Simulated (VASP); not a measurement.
# Ge (P6_3/mmc) in VASP: further runs

The runs below take Ge through relaxation of cell and atoms, with PBE.

Program: VASP 6.6.1. These are calculated values, not measurements. Logs are shortened: lines on timing, memory, paths and dates and some standing lists are left out, and cuts for length are marked.

**1. The cell of the first run**

The structure is hexagonal, space group P6_3/mmc (No. 194). The conventional cell has a = 2.264 Å, b = 2.264 Å, c = 3.668 Å, α = 90.00°, β = 90.00°, γ = 120.00°. Ge (site symmetry -6m2) has 12 Ge at 2.25 to 2.26 Å within 3.0 Å.

This isn't the form of Ge at room conditions, which is diamond.

**2. Relaxation of cell and atoms, PBE, target pressure 390 GPa, at which the enthalpy is minimised**

INCAR reads:

```
  PREC = Accurate
  ENCUT = 600
  EDIFF = 1E-6
  ISMEAR = -1
  SIGMA = 0.1
  LREAL = False
  LASPH = True
  NELM = 60
  ALGO = Normal
  ISIF = 3
  LWAVE = False
  LCHARG = False
  GGA = PE
  IBRION = 2
  NSW = 60
  EDIFFG = -0.005
  PSTRESS = 3900.0
```

KPOINTS reads:

```
regular mesh
0
Gamma
  19 19 11
```

POSCAR reads:

```
Ge
1.0
    2.2639911654      0.0000000000      0.0000000000
   -1.1319955827      1.9606738632      0.0000000000
    0.0000000000      0.0000000000      3.6676656880
Ge
2
Direct
    0.3333333333      0.6666666667      0.2500000000
    0.6666666667      0.3333333333      0.7500000000
```

Potentials or basis: VASP PAW PBE potentials, release 64 (Ge_d).

Run with:

```console
cat potpaw_PBE.64/Ge_d/POTCAR > POTCAR
mpirun -np 1 vasp_std > vasp.out
```

OUTCAR:

```text
PREC = Accurate
   ENCUT = 600
   EDIFF = 1E-6
   ISMEAR = -1
   LREAL = False
   LASPH = True
   NELM = 60
   ISIF = 3
   GGA = PE
   IBRION = 2
   NSW = 60
   EDIFFG = -0.005
   PSTRESS = 3900.0

 ion  position               nearest neighbor table
   1  0.333  0.667  0.250-   2 2.25   2 2.25   2 2.25   2 2.25   2 2.25   2 2.25
   2  0.667  0.333  0.750-   1 2.25   1 2.25   1 2.25   1 2.25   1 2.25   1 2.25

  LATTYP: Found a hexagonal cell.
 ALAT       =     2.2639911654
 C/A-ratio  =     1.6200000000

  Lattice vectors:

 A1 = (   2.2639911654,   0.0000000000,   0.0000000000)
 A2 = (  -1.1319955827,   1.9606738632,   0.0000000000)
 A3 = (   0.0000000000,   0.0000000000,   3.6676656880)

Analysis of symmetry for initial positions (statically):
=====================================================================
 Subroutine PRICEL returns:
 Original cell was already a primitive cell.

 Routine SETGRP: Setting up the symmetry group for a
 hexagonal supercell.

 Subroutine GETGRP returns: Found 24 space group operations
 (whereof 12 operations were pure point group operations)
 out of a pool of 24 trial point group operations.

The static configuration has the point symmetry D_3d.
 The point group associated with its full space group is D_6h.

Analysis of symmetry for dynamics (positions and initial velocities):
=====================================================================
 Subroutine PRICEL returns:
 Original cell was already a primitive cell.

 Routine SETGRP: Setting up the symmetry group for a
 hexagonal supercell.

 Subroutine GETGRP returns: Found 24 space group operations
 (whereof 12 operations were pure point group operations)
 out of a pool of 24 trial point group operations.

The dynamic configuration has the point symmetry D_3d.
 The point group associated with its full space group is D_6h.

 Subroutine INISYM returns: Found 24 space group operations
 (whereof 12 operations are pure point group operations),
 and found     1 'primitive' translations

----------------------------------------------------------------------------------------

                                     Primitive cell

  volume of cell :      16.2806

  direct lattice vectors                    reciprocal lattice vectors
     2.263991165  0.000000000  0.000000000     0.441697837  0.255014365  0.000000000
[... 103 lines left out ...]
   IALGO  =     38    algorithm
   IMIX   =      4    mixing-type and parameters
     AMIX     =   0.40;   BMIX     =  1.00
     AMIX_MAG =   1.60;   BMIX_MAG =  1.00
  volume/ion in A,a.u.               =       8.14        54.93
  Fermi-wavevector in a.u.,A,eV,Ry     =   1.961421  3.706549 52.343976  3.847174
  Thomas-Fermi vector in A             =   2.986341
   LORBIT       =      0    0 simple, 1 ext, 2 COOP (PROOUT), +10 PAW based schemes
   GGA     = PE    functional components
   LHFCALC =     F    Hartree Fock is set to
   AEXX    =    0.0000 exact exchange contribution
   IVDW    =     0    specifies the selected vdW correction
   LEPSILON=     F    determine dielectric tensor
   LRPA    =     F    only Hartree local field effects (RPA)
 conjugate gradient relaxation of ions
 non-spin polarized calculation
  energy-cutoff  :      600.00
  volume of cell :       16.28
 maximum number of plane-waves:       561
 NGX is ok and might be reduce to    18

--------------------------------------- Ionic step        1  -------------------------------------------

 number of electron      28.0000038 magnetization

 Free energy of the ion-electron system (eV)
  ---------------------------------------------------
  ext. energy  EPLUGINS =         0.00000000
  ---------------------------------------------------
  free energy    TOTEN  =         3.87418714 eV

  energy without entropy =        3.88910400  energy(sigma->0) =        3.88164557

------------------------ aborting loop because EDIFF is reached ----------------------------------------

  FORCE on cell =-STRESS in cart. coord.  units (eV):
  Direction    XX          YY          ZZ          XY          YZ          ZX
  --------------------------------------------------------------------------------------
  -------------------------------------------------------------------------------------
  Total       39.3340669     39.3340669     40.5888737      0.0000000      0.0000000      0.0000000
  in kB     3870.8790841   3870.8790842   3994.3650529      0.0000000      0.0000000      0.0000000
  external PRESSURE =      12.0410738 kB  Pullay stress =    3900.0000000 kB
[... 97 lines left out ...]
  energy  without entropy=        3.7572337263  energy(sigma->0) =        3.75041093

  enthalpy is  TOTEN    =        43.4990961812 eV   P V=       39.7555080510

[... ionic steps 4 to 7 ...]

--------------------------------------- Ionic step        8  -------------------------------------------

 number of electron      28.0000033 magnetization

------------------------ aborting loop because EDIFF is reached ----------------------------------------
[... 71 lines left out ...]
--------------------------------------- Ionic step       10  -------------------------------------------

 number of electron      28.0000033 magnetization

 Free energy of the ion-electron system (eV)
  ---------------------------------------------------
  ext. energy  EPLUGINS =         0.00000000
  ---------------------------------------------------
  free energy    TOTEN  =         3.83476230 eV

  energy without entropy =        3.84824872  energy(sigma->0) =        3.84150551

 E-fermi :  20.7916     XC(G=0): -16.2911

 val. band max:       20.7750458590   @ k =   0.3158   0.3158   0.0909
 cond. band min:      20.8001143464   @ k =   0.2105   0.1053   0.3636
 fundamental gap:      0.0250684874
 Fermi energy:        20.7916319000

 k-point     1 :       0.0000    0.0000    0.0000
  band No.  band energies     occupation
      1      -6.7484      2.00000
      2      -6.2542      2.00000
      3      -6.1829      2.00000
      4      -6.1829      2.00000
      5      -6.0805      2.00000
      6      -6.0805      2.00000
[... 481 lines left out ...]
      5      -5.9700      2.00000
      6      -5.8989      2.00000
[... 10 lines left out ...]
     17      25.6797      0.00000
     18      32.9744      0.00000

 [... further k-points ...]

------------------------ aborting loop because EDIFF is reached ----------------------------------------

  FORCE on cell =-STRESS in cart. coord.  units (eV):
  Direction    XX          YY          ZZ          XY          YZ          ZX
  --------------------------------------------------------------------------------------
  -------------------------------------------------------------------------------------
  Total       39.6581239     39.6581239     39.6659130      0.0000000     -0.0000000      0.0000000
  in kB     3899.4340108   3899.4340111   3900.1998774      0.0000000     -0.0000000      0.0000000
  external PRESSURE =      -0.3107002 kB  Pullay stress =    3900.0000000 kB
[... 21 lines left out ...]
  energy  without entropy=        3.8482487208  energy(sigma->0) =        3.84150551

  enthalpy is  TOTEN    =        43.4986424810 eV   P V=       39.6638801823

 reached required accuracy - stopping structural energy minimisation
```

Run time: 5 min. Hardware: 1 thread of Oxide Virtual Turin-like, shared host; peak memory 0.15 GiB.

What came out:

| Item | Value |
| --- | --- |
| Free energy | 3.8348 eV |
| Relaxed volume | 8.15 Å³/atom |
| Relaxed cell | a = 2.255 Å, b = 2.255 Å, c = 3.699 Å, α = 90.00°, β = 90.00°, γ = 120.00° |
| Space group after relaxing (to 0.1 Å) | P6_3/mmc (No. 194) |
| Energy change on relaxing (the run minimises the enthalpy) | -19.7 meV/atom |
| Ionic steps | 10 |
| Pressure after relaxing | 390.0 GPa |
| Band gap on the k mesh | zero (bands 14 and 15 overlap by 19.39 eV) |

Stress tensor (GPa, compression positive):
```
389.94   0.00   0.00
  0.00 389.94   0.00
  0.00   0.00 390.02
```

Step by step:
| step | energy change (eV) | largest force (eV/Å) | pressure (GPa) | volume (Å³) |
| --- | --- | --- | --- | --- |
| 1 | 0.0000 | 0.0000 | 391.20 | 16.28 |
| 2 | -0.3285 | 0.0000 | 379.52 | 16.42 |
| 3 | -0.1306 | 0.0000 | 386.95 | 16.33 |
| 4 | 0.5830 | 0.0000 | 410.88 | 16.05 |
| 5 | -0.0411 | 0.0000 | 389.79 | 16.30 |
| 6 | -0.0367 | 0.0000 | 390.06 | 16.29 |
| 7 | -0.0385 | 0.0000 | 390.02 | 16.29 |
| 8 | -0.0420 | 0.0000 | 389.82 | 16.30 |
| 9 | -0.0397 | 0.0000 | 389.90 | 16.29 |
| 10 | -0.0394 | 0.0000 | 389.97 | 16.29 |

Final structure:
```yaml
crystal:
  lattice:
    - [2.25545, 0.00000, 0.00000]
    - [-1.12773, 1.95328, 0.00000]
    - [0.00000, 0.00000, 3.69866]
  atoms:
    - { symbol: Ge, position: [0.33333, 0.66667, 0.25000] }
    - { symbol: Ge, position: [0.66667, 0.33333, 0.75000] }
```

Levels at points of the mesh, in eV from the Fermi level:
```tsv
k point	band 12	band 13	band 14	band 15	band 16	band 17
(0.00, 0.00, 0.00)	-13.35	-10.82	14.29	14.29	15.93	16.62
```

Caveat: the cell is relaxed towards a set pressure, so the run minimises the enthalpy, not the energy.

**3. Relaxation of cell and atoms, PBE, target pressure 390 GPa, at which the enthalpy is minimised**

INCAR reads:

```
  PREC = Accurate
  ENCUT = 600
  EDIFF = 1E-6
  ISMEAR = -1
  SIGMA = 0.1
  LREAL = F
  LASPH = T
  NELM = 60
  ALGO = Normal
  ISIF = 3
  LWAVE = F
  LCHARG = F
  GGA = PE
  IBRION = 2
  NSW = 32
  EDIFFG = -0.005
  PSTRESS = 3900.0
```

KPOINTS is that of step 2.

POSCAR reads:

```
Ge
1.0
    2.2537837228      0.0000000000      0.0000000000
   -1.1268918614      1.9518339586      0.0000000000
    0.0000000000      0.0000000000      3.6966231987
Ge
2
Direct
    0.3333333333      0.6666666667      0.2500000000
    0.6666666667      0.3333333333      0.7500000000
```

Potentials or basis: VASP PAW PBE potentials, release 64 (Ge_d).

Run with:

```console
cat potpaw_PBE.64/Ge_d/POTCAR > POTCAR
mpirun -np 1 vasp_std > vasp.out
```

Wall time 2.5 min (1 thread of Oxide Virtual Turin-like, shared host); peak memory 0.15 GiB.

The run converged. Its results:

* Free energy: 3.8390 eV
* Relaxed volume: 8.15 Å³/atom
* Relaxed cell: a = 2.255 Å, b = 2.255 Å, c = 3.699 Å, α = 90.00°, β = 90.00°, γ = 120.00°
* Space group after relaxing (to 0.1 Å): P6_3/mmc (No. 194)
* Energy change on relaxing (the run minimises the enthalpy): -38.2 meV/atom
* Ionic steps: 3
* Pressure after relaxing: 390.0 GPa
* Band gap on the k mesh: zero (bands 14 and 15 overlap by 19.40 eV)

Stress tensor (GPa, compression positive):
```
390.07   0.00   0.00
  0.00 390.07   0.00
  0.00   0.00 389.91
```

Step by step:
```tsv
step	energy change (eV)	largest force (eV/Å)	pressure (GPa)	volume (Å³)
1	0.0000	0.0000	392.53	16.26
2	-0.7206	0.0000	368.16	16.57
3	-0.0764	0.0000	390.02	16.29
```

Final structure:
```
Ge
1.0
     2.25527    0.00000    0.00000
    -1.12763    1.95312    0.00000
     0.00000    0.00000    3.69886
Ge
2
Direct
  0.33333 0.66667 0.25000
  0.66667 0.33333 0.75000
```

Levels at points of the mesh, in eV from the Fermi level:
```tsv
k point	band 12	band 13	band 14	band 15	band 16	band 17
(0.00, 0.00, 0.00)	-13.36	-10.82	14.29	14.30	15.93	16.63
```

Caveat: the cell is relaxed towards a set pressure, so the run minimises the enthalpy, not the energy.

The gap in the log of VASP goes by the Fermi energy; the results here count the filled bands.